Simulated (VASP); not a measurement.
Wanted: the native input for a VASP 6.6.1 run.

* Task: single point
* Functional: LDA
* Potentials or basis: VASP PAW LDA potentials, release 64 (C, H)
* Cutoff: 520 eV
* k mesh: 4 × 4 × 1
* Occupations: gaussian, width 0.05 eV
* Spin: no spin polarisation
* Dipole correction: yes
* Further INCAR settings: LREAL = Auto; ALGO = Normal; EDIFF = 1e-06; NBANDS = 108

The structure of HC20 lies in POSCAR:

```
HC20
1.0
    7.2015518731      0.0000000000      0.0000000000
   -3.3194130427      7.7907812636      0.0000000000
    0.0000000000      0.0000000000     22.7916832250
C H
40 2
Direct
    0.2501129010      0.1667043003      0.1755026147
    0.2501129010      0.6667043003      0.1755026147
    0.7501129009      0.1667043003      0.1755026147
    0.7501129009      0.6667043003      0.1755026147
    0.2498870990      0.3332956997      0.1755026147
    0.2498870990      0.8332956997      0.1755026147
    0.7498870990      0.3332956997      0.1755026147
    0.7498870990      0.8332956997      0.1755026147
    0.2501129010      0.4167043003      0.2291325538
    0.2501129010      0.9167043003      0.2291325538
    0.7501129009      0.4167043003      0.2291325538
    0.7501129009      0.9167043003      0.2291325538
    0.2498870990      0.0832956997      0.2291325538
    0.2498870991      0.5832956997      0.2291325538
    0.7498870990      0.0832956997      0.2291325538
    0.7498870990      0.5832956997      0.2291325538
    0.2500458055      0.1676520614      0.2827258575
    0.2500458055      0.6676520614      0.2827258575
    0.7500458055      0.1676520614      0.2827258575
    0.7500458055      0.6676520614      0.2827258575
    0.2499541945      0.3323479386      0.2827258575
    0.2499541945      0.8323479386      0.2827258575
    0.7499541945      0.3323479386      0.2827258575
    0.7499541945      0.8323479386      0.2827258575
    0.2500622594      0.4183368654      0.3365410697
    0.2500622594      0.9183368654      0.3365410697
    0.7500622594      0.4183368654      0.3365410697
    0.7500622594      0.9183368654      0.3365410697
    0.2499377406      0.0816631346      0.3365410697
    0.2499377406      0.5816631346      0.3365410697
    0.7499377406      0.0816631346      0.3365410697
    0.7499377406      0.5816631346      0.3365410697
    0.2501903787      0.1771682769      0.3857408485
    0.2501903787      0.6771682769      0.3857408485
    0.7501903787      0.1771682769      0.3857408485
    0.7501903787      0.6771682769      0.3857408485
    0.2498096213      0.3228317231      0.3857408485
    0.2498096213      0.8228317231      0.3857408485
    0.7498096213      0.3228317231      0.3857408485
    0.7498096213      0.8228317231      0.3857408485
    0.9998096213      0.2785497518      0.4476055201
    0.9998096213      0.3671136943      0.4476055201
```

One way to write it, as run:

INCAR

```
PREC     = Accurate       # precision mode
ENCUT    = 520            # plane-wave cutoff, eV
EDIFF    = 1E-6           # SCF threshold, eV
ISMEAR   = 0              # smearing method
SIGMA    = 0.05           # smearing width, eV
LREAL    = Auto         
LASPH    = True           # aspherical terms in the spheres
NELM     = 80             # most SCF steps
ALGO     = Normal         # electronic algorithm
ISIF     = 2              # what is computed and relaxed
LWAVE    = False          # write WAVECAR
LCHARG   = False          # write CHGCAR
LDIPOL   = True         
IDIPOL   = 3            
DIPOL    = 0.5 0.5 0.290
NBANDS   = 108            # bands
LUSENCCL = False
```

KPOINTS

```
regular mesh
0
Gamma
  4 4 1
```

Potentials or basis: VASP PAW LDA potentials, release 64 (C, H).

Run with:

```console
$ cat potpaw_LDA.64/C/POTCAR potpaw_LDA.64/H/POTCAR > POTCAR
$ mpirun -np 1 vasp_std > vasp.out
```

It gave:

- Largest force: 6.934 eV/Å
- Band gap on the k mesh: 0.02 eV (least direct gap 0.03 eV)

Run time: 6.1 min on 1 × NVIDIA H100 80GB with 1 thread of AMD EPYC 7R13 Processor (Zen 3), on a shared host, peak memory 2.2 GiB.
